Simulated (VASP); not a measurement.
# MoS2 in VASP: notebook

The runs below take MoS2 through single point, with r2SCAN.

All numbers are computed with VASP 6.6.1; they aren't measurements. Logs are shortened: lines on timing, memory, paths and dates and some standing lists are left out, and cuts for length are marked.

## 1. The cell of the first run

The cell holds a slab with vacuum, 9 atoms: a = 3.184 Å, b = 3.184 Å, c = 28.419 Å, α = 90.00°, β = 90.00°, γ = 120.00°.

## 2. Single point, r2SCAN (atom 2 (Mo) moved -0.600 Å along Cartesian [0 0 1])

File POSCAR:

```
MoS2
1.0
    3.1842713585      0.0000000000      0.0000000000
   -1.5921356792      2.7576598890      0.0000000000
    0.0000000000      0.0000000000     28.4188140530
Mo S
3 6
Direct
    0.6666666667      0.3333333333      0.0000000000
    0.3333333333      0.6666666667      0.7503232710
    0.3333333333      0.6666666667      0.2285639549
    0.3333333333      0.6666666667      0.0546374042
    0.6666666667      0.3333333333      0.8260779181
    0.6666666667      0.3333333333      0.2831796040
    0.3333333333      0.6666666667      0.9453625958
    0.6666666667      0.3333333333      0.7168203960
    0.6666666667      0.3333333333      0.1739220819
```

File INCAR.step1:

```
  ALGO = Normal
  EDIFF = 1E-4
  ENCUT = 520
  GGA = PE
  ISMEAR = 0
  LASPH = T
  LCHARG = F
  LREAL = F
  LWAVE = T
  NBANDS = 49
  NELM = 100
  PREC = Accurate
  SIGMA = 0.05
```

File INCAR.step2:

```
  ALGO = Normal
  EDIFF = 1E-6
  ENCUT = 520
  ISIF = 2
  ISMEAR = 0
  ISTART = 1
  LASPH = T
  LCHARG = F
  LMIXTAU = T
  LREAL = F
  LWAVE = F
  METAGGA = R2SCAN
  NBANDS = 49
  NELM = 100
  PREC = Accurate
  SIGMA = 0.05
```

File KPOINTS:

```
k-points
0
Gamma
  12 12 1
```

Potentials or basis: VASP PAW PBE potentials, release 64 (Mo_sv, S).

The run is started by

```console
$ cat potpaw_PBE.64/Mo_sv/POTCAR potpaw_PBE.64/S/POTCAR > POTCAR
$ cp INCAR.step1 INCAR
$ mpirun -np 1 vasp_std > vasp.out
$ cp INCAR.step2 INCAR
$ mpirun -np 1 vasp_std > vasp.out
```

OUTCAR:

```text
EDIFF = 1E-6
   ENCUT = 520
   ISIF = 2
   ISMEAR = 0
   ISTART = 1
   LASPH = T
   LREAL = F
   METAGGA = R2SCAN
   NELM = 100
   PREC = Accurate

 ion  position               nearest neighbor table
   1  0.667  0.333  0.000-   4 2.41   7 2.41   4 2.41   7 2.41   4 2.41   7 2.41
   2  0.333  0.667  0.750-   8 2.07   8 2.07   8 2.07   5 2.83   5 2.83   5 2.83
   3  0.333  0.667  0.229-   6 2.41   6 2.41   6 2.41   9 2.41   9 2.41   9 2.41
   4  0.333  0.667  0.055-   1 2.41   1 2.41   1 2.41
   5  0.667  0.333  0.826-   2 2.83   2 2.83   2 2.83
   6  0.667  0.333  0.283-   3 2.41   3 2.41   3 2.41
   7  0.333  0.667  0.945-   1 2.41   1 2.41   1 2.41
   8  0.667  0.333  0.717-   2 2.07   2 2.07   2 2.07
   9  0.667  0.333  0.174-   3 2.41   3 2.41   3 2.41

  LATTYP: Found a hexagonal cell.
 ALAT       =     3.1842713585
 C/A-ratio  =     8.9247463088

  Lattice vectors:

 A1 = (   3.1842713585,   0.0000000000,   0.0000000000)
 A2 = (  -1.5921356792,   2.7576598890,   0.0000000000)
 A3 = (   0.0000000000,   0.0000000000,  28.4188140530)

Analysis of symmetry for initial positions (statically):
=====================================================================
 Subroutine PRICEL returns:
 Original cell was already a primitive cell.

 Routine SETGRP: Setting up the symmetry group for a
 hexagonal supercell.

 Subroutine GETGRP returns: Found  6 space group operations
 (whereof  6 operations were pure point group operations)
 out of a pool of 24 trial point group operations.

The static configuration has the point symmetry C_3v.

Analysis of symmetry for dynamics (positions and initial velocities):
=====================================================================
 Subroutine PRICEL returns:
 Original cell was already a primitive cell.

 Routine SETGRP: Setting up the symmetry group for a
 hexagonal supercell.

 Subroutine GETGRP returns: Found  6 space group operations
 (whereof  6 operations were pure point group operations)
 out of a pool of 24 trial point group operations.

The dynamic configuration has the point symmetry C_3v.

 Subroutine INISYM returns: Found  6 space group operations
 (whereof  6 operations are pure point group operations),
 and found     1 'primitive' translations

----------------------------------------------------------------------------------------

                                     Primitive cell

  volume of cell :     249.5495

  direct lattice vectors                    reciprocal lattice vectors
     3.184271359  0.000000000  0.000000000     0.314043587  0.181313150  0.000000000
    -1.592135679  2.757659889  0.000000000     0.000000000  0.362626299  0.000000000
     0.000000000  0.000000000 28.418814053     0.000000000  0.000000000  0.035187957

  length of vectors
     3.184271359  3.184271358 28.418814053     0.362626299  0.362626299  0.035187957

  position of ions in fractional coordinates (direct lattice)
     0.666666667  0.333333333  0.000000000
     0.333333333  0.666666667  0.750323271
     0.333333333  0.666666667  0.228563955
     0.333333333  0.666666667  0.054637404
     0.666666667  0.333333333  0.826077918
     0.666666667  0.333333333  0.283179604
     0.333333333  0.666666667  0.945362596
     0.666666667  0.333333333  0.716820396
     0.666666667  0.333333333  0.173922082

  ion indices of the primitive-cell ions
   primitive index   ion index
                 1           1
                 2           2
                 3           3
                 4           4
                 5           5
                 6           6
                 7           7
                 8           8
                 9           9

----------------------------------------------------------------------------------------

 KPOINTS: k-points

Automatic generation of k-mesh.
 Grid dimensions read from file:
 generate k-points for:   12   12    1

 Generating k-lattice:

  Cartesian coordinates                     Fractional coordinates (reciprocal lattice)
     0.026170299  0.015109429  0.000000000     0.083333333  0.000000000  0.000000000
     0.000000000  0.030218858  0.000000000     0.000000000  0.083333333  0.000000000
     0.000000000  0.000000000  0.035187957     0.000000000  0.000000000  1.000000000

  Length of vectors
     0.030218858  0.030218858  0.035187957

  Shift w.r.t. Gamma in fractional coordinates (k-lattice)
     0.000000000  0.000000000  0.000000000

 Subroutine IBZKPT returns following result:
 ===========================================

 Found     19 irreducible k-points:

 Following reciprocal coordinates:
            Coordinates               Weight
  0.000000  0.000000  0.000000      1.000000
  0.083333  0.000000  0.000000      6.000000
  0.166667 -0.000000  0.000000      6.000000
  0.250000 -0.000000  0.000000      6.000000
  0.333333  0.000000  0.000000      6.000000
  0.416667 -0.000000  0.000000      6.000000
[... 11 lines left out ...]
  0.333333  0.250000  0.000000     12.000000
  0.333333  0.333333  0.000000      2.000000
   k-points           NKPTS =     19   k-points in BZ     NKDIM =     19   number of bands    NBANDS=     49
   number of dos      NEDOS =    301   number of ions     NIONS =      9
   total plane-waves  NPLWV = 124416
   dimension x,y,z NGX =    24 NGY =   24 NGZ =  216
   dimension x,y,z NGXF=    48 NGYF=   48 NGZF=  432
   ions per type =               3   6
   NGX,Y,Z   is equivalent  to a cutoff of  12.53, 12.53, 12.64 a.u.
   NGXF,Y,Z  is equivalent  to a cutoff of  25.06, 25.06, 25.27 a.u.
 SYSTEM =  unknown system
   PREC   = accura    normal or accurate (medium, high low for compatibility)
   ISTART =      1    job   : 0-new  1-cont  2-samecut
   ICHARG =      0    charge: 1-file 2-atom 10-const
   ISPIN  =      1    spin polarized calculation?
   LNONCOLLINEAR =      F non collinear calculations
   LSORBIT =      F    spin-orbit coupling
   LASPH  =      T    aspherical Exc in radial PAW
   ENCUT  =  520.0 eV  38.22 Ry    6.18 a.u.   5.92  5.92 52.84*2*pi/ulx,y,z
   NELM   =    100;   NELMIN=  2; NELMDL=  0     # of ELM steps
   EDIFF  = 0.1E-05   stopping-criterion for ELM
   LREAL  =      F    real-space projection
   EDIFFG = 0.1E-04   stopping-criterion for IOM
   NSW    =      0    number of steps for IOM
   IBRION =     -1    ionic relax: 0-MD 1-quasi-New 2-CG
   NFREE  =      0    steps in history (QN), initial steepest desc. (CG)
   ISIF   =      2    stress and relaxation
   ISYM   =      2    0-nonsym 1-usesym 2-fastsym
   POTIM  = 0.5000    time-step for ionic-motion
   TEBEG  =    0.0;   TEEND  =   0.0 temperature during run
   PSTRESS=    0.0 pullay stress
   NELECT =      78.0000    total number of electrons
   NUPDOWN=      -1.0000    fix difference up-down
   EMIN   =  10.00;   EMAX   =-10.00  energy-range for DOS
   EFERMI =   0.00;   METHOD = LEGACY
   ISMEAR =     0;   SIGMA  =   0.05  broadening in eV -4-tet -1-fermi 0-gaus
   EFERMI_NEDOS =   21; number of points for ismear=-14 and -15
   IALGO  =     38    algorithm
   IMIX   =      4    mixing-type and parameters
     AMIX     =   0.40;   BMIX     =  1.00
     AMIX_MAG =   1.60;   BMIX_MAG =  1.00
  volume/ion in A,a.u.               =      27.73       187.12
  Fermi-wavevector in a.u.,A,eV,Ry     =   1.111017  2.099518 16.794477  1.234359
  Thomas-Fermi vector in A             =   2.247576
   LORBIT       =      0    0 simple, 1 ext, 2 COOP (PROOUT), +10 PAW based schemes
   METAGGA = R2SCAN    functional components
   LHFCALC =     F    Hartree Fock is set to
   AEXX    =    0.0000 exact exchange contribution
   IVDW    =     0    specifies the selected vdW correction
   LEPSILON=     F    determine dielectric tensor
   LRPA    =     F    only Hartree local field effects (RPA)
 non-spin polarized calculation
 Gauss-broadening in eV      SIGMA  =   0.05
  energy-cutoff  :      520.00
  volume of cell :      249.55
 maximum number of plane-waves:      6761
 NGX is ok and might be reduce to    24

 number of electron      77.9999998 magnetization

 Free energy of the ion-electron system (eV)
  ---------------------------------------------------
  ext. energy  EPLUGINS =         0.00000000
  ---------------------------------------------------
  free energy    TOTEN  =      -130.89533494 eV

  energy without entropy =     -130.89433912  energy(sigma->0) =     -130.89483703

 E-fermi :   2.8991     XC(G=0):  -7.7533

 val. band max:        2.8434555887   @ k =   0.3333   0.2500   0.0000
 cond. band min:       3.0752563732   @ k =   0.4167   0.1667   0.0000
 fundamental gap:      0.2318007845
 Fermi energy:         2.8990964582

 k-point     1 :       0.0000    0.0000    0.0000
  band No.  band energies     occupation
      1     -60.4815      2.00000
      2     -60.4020      2.00000
      3     -60.3150      2.00000
      4     -33.8934      2.00000
      5     -33.8894      2.00000
      6     -33.8352      2.00000
[... 41 lines left out ...]
     48       5.6883      0.00000
     49       5.6883      0.00000

 k-point     2 :       0.0833    0.0000    0.0000
  band No.  band energies     occupation
      1     -60.4787      2.00000
      2     -60.3986      2.00000
      3     -60.3122      2.00000
      4     -33.8995      2.00000
      5     -33.8879      2.00000
      6     -33.8559      2.00000
[... 41 lines left out ...]
     48       5.5697      0.00000
     49       5.6170      0.00000

 k-point     3 :       0.1667   -0.0000    0.0000
  band No.  band energies     occupation
      1     -60.4712      2.00000
      2     -60.3892      2.00000
      3     -60.3047      2.00000
      4     -33.9833      2.00000
      5     -33.8729      2.00000
      6     -33.8651      2.00000
[... 41 lines left out ...]
     48       5.8833      0.00000
     49       6.0498      0.00000

 k-point     4 :       0.2500   -0.0000    0.0000
  band No.  band energies     occupation
      1     -60.4608      2.00000
      2     -60.3765      2.00000
      3     -60.2944      2.00000
      4     -34.1123      2.00000
      5     -33.8947      2.00000
      6     -33.8872      2.00000
[... 717 lines left out ...]
     48       5.9304      0.00000
     49       7.1831      0.00000

 k-point    18 :       0.3333    0.2500    0.0000
  band No.  band energies     occupation
      1     -60.4363      2.00000
      2     -60.3461      2.00000
      3     -60.2699      2.00000
      4     -34.2876      2.00000
      5     -34.0954      2.00000
      6     -34.0150      2.00000
[... 41 lines left out ...]
     48       6.0226      0.00000
     49       7.3246      0.00000

 k-point    19 :       0.3333    0.3333    0.0000
  band No.  band energies     occupation
      1     -60.4349      2.00000
      2     -60.3444      2.00000
      3     -60.2685      2.00000
      4     -34.2652      2.00000
      5     -34.1397      2.00000
      6     -33.9857      2.00000
[... 41 lines left out ...]
     48       6.2413      0.00000
     49       7.5115      0.00000

------------------------ aborting loop because EDIFF is reached ----------------------------------------

  FORCE on cell =-STRESS in cart. coord.  units (eV):
  Direction    XX          YY          ZZ          XY          YZ          ZX
  --------------------------------------------------------------------------------------
  -------------------------------------------------------------------------------------
  Total       11.6151972     11.6151972      2.1139768      0.0000000      0.0000000      0.0000000
  in kB       74.5727996     74.5727996     13.5723194      0.0000000      0.0000000      0.0000000
  external PRESSURE =      54.2393062 kB  Pullay stress =       0.0000000 kB

 VOLUME and BASIS-vectors are now :
 -----------------------------------------------------------------------------
  energy-cutoff  :      520.00
  volume of cell :      249.55
      direct lattice vectors                 reciprocal lattice vectors
     3.184271359  0.000000000  0.000000000     0.314043587  0.181313150  0.000000000
    -1.592135679  2.757659889  0.000000000     0.000000000  0.362626299  0.000000000
     0.000000000  0.000000000 28.418814053     0.000000000  0.000000000  0.035187957

 POSITION                                       TOTAL-FORCE (eV/Angst)
 -----------------------------------------------------------------------------------
      1.59214      0.91922      0.00000        -0.000000      0.000000     -0.002401
     -0.00000      1.83844     21.32330         0.000000     -0.000000     10.644106
     -0.00000      1.83844      6.49552         0.000000      0.000000      0.008724
     -0.00000      1.83844      1.55273        -0.000000      0.000000      0.003684
      1.59214      0.91922     23.47615         0.000000      0.000000     -2.571541
      1.59214      0.91922      8.04763        -0.000000      0.000000     -0.000258
     -0.00000      1.83844     26.86608         0.000000      0.000000     -0.000104
      1.59214      0.91922     20.37119        -0.000000     -0.000000     -8.074396
      1.59214      0.91922      4.94266         0.000000      0.000000     -0.007815
 -----------------------------------------------------------------------------------
    total drift:                                0.000001      0.000000      0.000059

  FREE ENERGIE OF THE ION-ELECTRON SYSTEM (eV)
  ---------------------------------------------------
  free  energy   TOTEN  =      -130.8953349382 eV

  energy  without entropy=     -130.8943391176  energy(sigma->0) =     -130.89483703
```

Wall time 14 min (1 thread of Intel Xeon 6975P-C (Granite Rapids), shared host); peak memory 0.47 GiB.

What came out:

```
Free energy            : -130.8953 eV
Largest force          : 10.644 eV/Å
Band gap on the k mesh : zero (bands 39 and 40 overlap by 1.62 eV)
```

Forces on the atoms (eV/Å):
```
Mo   0.000  0.000 -0.002
Mo   0.000  0.000 10.644
Mo   0.000  0.000  0.009
S    0.000  0.000  0.004
S    0.000  0.000 -2.572
S    0.000  0.000  0.000
S    0.000  0.000  0.000
S    0.000  0.000 -8.074
S    0.000  0.000 -0.008
```

Levels at points of the mesh, in eV from the Fermi level:
| k point | band 36 | band 37 | band 38 | band 39 | band 40 | band 41 | band 42 | band 43 |
| --- | --- | --- | --- | --- | --- | --- | --- | --- |
| (0.00, 0.00, 0.00) | -1.40 | -0.57 | -0.08 | 1.28 | 1.28 | 2.13 | 2.36 | 2.36 |
| (0.50, 0.00, 0.00) | -1.22 | -1.06 | -0.81 | -0.42 | 0.94 | 1.00 | 1.78 | 1.80 |

Caveat: the cell differs from its parent crystal (atom 2 (Mo) moved -0.600 Å along Cartesian [0 0 1]); there is no dipole correction, which matters where the two faces differ; the PAW data sets were made with another functional, which shifts forces and pressure a little.

## 3. Single point, r2SCAN (atom 2 (Mo) moved +0.450 Å along Cartesian [0 0 1])

POSCAR: that of step 2 with these lines changed.

```diff
@@ -9,3 +9,3 @@
     0.6666666667      0.3333333333      0.0000000000
-    0.3333333333      0.6666666667      0.7503232710
+    0.3333333333      0.6666666667      0.7872706256
     0.3333333333      0.6666666667      0.2285639549
```

File INCAR.step1:

```
SYSTEM = MoS2
ALGO = Normal
EDIFF = 1E-4
ENCUT = 520
GGA = PE
ISMEAR = 0
LASPH = .TRUE.
LCHARG = .FALSE.
LREAL = .FALSE.
LWAVE = .TRUE.
NBANDS = 49
NELM = 60
PREC = Accurate
SIGMA = 0.05
```

File INCAR.step2:

```
SYSTEM = MoS2
ALGO = Normal
EDIFF = 1E-6
ENCUT = 520
ISIF = 2
ISMEAR = 0
ISTART = 1
LASPH = .TRUE.
LCHARG = .FALSE.
LMIXTAU = .TRUE.
LREAL = .FALSE.
LWAVE = .FALSE.
METAGGA = R2SCAN
NBANDS = 49
NELM = 60
PREC = Accurate
SIGMA = 0.05
```

File KPOINTS:

```
k-points
0
G
  12 12 1
  0 0 0
```

Potentials or basis: VASP PAW PBE potentials, release 64 (Mo_sv, S).

The run is started by

```console
$ cat potpaw_PBE.64/Mo_sv/POTCAR potpaw_PBE.64/S/POTCAR > POTCAR
$ cp INCAR.step1 INCAR
$ mpirun -np 1 vasp_std > vasp.out
$ cp INCAR.step2 INCAR
$ mpirun -np 1 vasp_std > vasp.out
```

It took 14 min on 1 thread of Intel Xeon 6975P-C (Granite Rapids), shared host; peak memory 0.47 GiB.

It converged, with:

| Quantity | Value |
| --- | --- |
| Free energy | -132.4167 eV |
| Largest force | 9.501 eV/Å |
| Band gap on the k mesh | zero (bands 39 and 40 overlap by 1.28 eV) |

Forces on the atoms (eV/Å):
```
Mo   0.000  0.000 -0.007
Mo   0.000  0.000 -9.501
Mo   0.000  0.000 -0.004
S    0.000  0.000  0.007
S    0.000  0.000  6.618
S    0.000  0.000  0.005
S    0.000  0.000 -0.013
S    0.000  0.000  2.894
S    0.000  0.000  0.000
```

Levels at points of the mesh, in eV from the Fermi level:
| k point | band 35 | band 36 | band 37 | band 38 | band 39 | band 40 | band 41 | band 42 | band 43 | band 44 |
| --- | --- | --- | --- | --- | --- | --- | --- | --- | --- | --- |
| (0.00, 0.00, 0.00) | -1.89 | -1.89 | -1.69 | -1.21 | 1.02 | 1.02 | 1.07 | 1.30 | 1.30 | 1.41 |
| (0.50, 0.00, 0.00) | -2.64 | -2.29 | -2.18 | -1.43 | -1.20 | 0.74 | 0.85 | 0.86 | 1.09 | 1.26 |

Caveat: the cell differs from its parent crystal (atom 2 (Mo) moved +0.450 Å along Cartesian [0 0 1]); there is no dipole correction, which matters where the two faces differ; the PAW data sets were made with another functional, which shifts forces and pressure a little.

The gap in the log of VASP goes by the Fermi energy; the results here count the filled bands.